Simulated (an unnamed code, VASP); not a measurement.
# SnO2 in VASP and in the unnamed code

```
Sn O
1.0
     4.75878    0.00000    0.00000
     0.00000    4.75930    0.00000
     0.00000    0.00000    3.20045
Sn O
2 4
Direct
  0.50000 0.50000 0.50000
  0.00000 0.00000 0.00000
  0.30458 0.30658 0.00000
  0.80458 0.19342 0.50000
  0.19542 0.80658 0.50000
  0.69542 0.69342 0.00000
```

Alike in both runs: task relaxation of cell and atoms; functional r2SCAN; k mesh 6 × 6 × 8; occupations gaussian, width 0.02 eV; no spin polarisation.

```csv
,VASP,unnamed code
version,VASP 6.6.1,unnamed code
potentials or method,"VASP PAW PBE potentials, release 64 (Sn_d, O)","scalar-relativistic, plane waves, PAW"
plane-wave cutoff (eV),600,500
valence electrons in the cell,52,52
```

|  | VASP | unnamed code | unnamed code less VASP |
| --- | --- | --- | --- |
| gap on the k mesh at the Fermi level, each at its own relaxed structure (eV) | 1.74 | 1.77 | +0.024 |
| relaxed volume (Å³/atom) | 12.13 | 12.09 | -0.048 |
| relaxed length of the cell vector where the two differ most in proportion (Å) | 3.207 | 3.201 | -0.0061 |

VASP's potentials were made for PBE, not for r2SCAN.

Run times:

- unnamed code: 48 s of wall time on 2 threads of an AMD EPYC 7R43 (Zen 3), started by `dft run input.yaml --threads 2 --pin off --max-ram 5120MiB --backend cpu --events-out ev --progress --plain --runs-dir out`.

Each time is that of a single run on a host shared with other jobs, which can slow it. The unnamed code's time covers its whole relaxation, of 6 steps. The unnamed code was a development build.
